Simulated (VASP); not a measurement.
## Sr: single point with PBEsol

Sr:

```xyz
2
Lattice="3.3226 0.0000 0.0000 -1.6613 2.8775 0.0000 0.0000 0.0000 5.3541" Properties=species:S:1:pos:R:3 pbc="T T T"
Sr    0.0000    1.9183    1.3385
Sr    1.6613    0.9592    4.0156
```

This isn't the form of Sr at room conditions, which is fcc.

- Program: VASP 6.6.1
- Task: single point
- Functional: PBEsol
- Potentials or basis: VASP PAW PBE potentials, release 64 (Sr_sv)
- Cutoff: 520 eV
- k mesh: 13 × 13 × 7
- Occupations: fermi-dirac, width 0.05 eV
- Spin: no spin polarisation
- Dipole correction: no
- Further INCAR settings: ALGO = Normal; EDIFF = 1e-06; NBANDS = 17

```json
{
 "Pressure": "23.3 GPa",
 "Band gap on the k mesh": "zero (bands 10 and 11 overlap by 1.19 eV)"
}
```

Levels at points of the mesh, in eV from the Fermi level:
```csv
k point,band 8,band 9,band 10,band 11,band 12,band 13
"(0.00, 0.00, 0.00)",-16.63,-4.03,-1.62,2.99,2.99,3.11
```

It took 26 s on 1 thread of Intel Xeon 8481C, with other jobs on the host, peak memory 0.21 GiB.

Caveat: the cell stands under pressure; the PAW data sets were made with another functional, which shifts forces and pressure a little.
